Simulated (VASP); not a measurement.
The system is Pt.

```
CELL_PARAMETERS angstrom
0.00000 1.96000 1.96000
1.96000 0.00000 1.96000
1.96000 1.96000 0.00000
ATOMIC_POSITIONS crystal
Pt 0.00000 0.00000 0.00000
```

```yaml
Program: VASP 6.6.1
Task: relaxation of cell and atoms
Functional: LDA
Potentials_or_basis: VASP PAW LDA potentials, release 64 (Pt)
Cutoff: 500 eV
k_mesh: 18 × 18 × 18
Occupations: gaussian, width 0.1 eV
Spin: no spin polarisation
```

At the start: pressure -5.2 GPa; volume 15.06 Å³/atom.

Where does the relaxation end?

Over 4 steps the energy falls by 4.3 meV/atom and the volume is 14.80 Å³/atom (-1.8 %); space group Fm-3m (No. 225, to 0.1 Å) before and after.

Step by step:
```
step  energy change (eV)  largest force (eV/Å)  pressure (GPa)  volume (Å³)
   1              0.0000                0.0000           -5.16        15.06
   2              0.0384                0.0000           18.87        14.03
   3             -0.0043                0.0000           -0.12        14.80
   4             -0.0043                0.0000           -0.01        14.80
```

Final structure:
```
CELL_PARAMETERS angstrom
0.00000 1.94850 1.94850
1.94850 0.00000 1.94850
1.94850 1.94850 0.00000
ATOMIC_POSITIONS crystal
Pt 0.00000 0.00000 0.00000
```

The LDA cell relaxation behind this needed 40 s on one MPI rank of Intel Xeon 8481C. The command was `mpirun -np 1 vasp_std > vasp.out`. The host was shared with other jobs, which can slow a run.
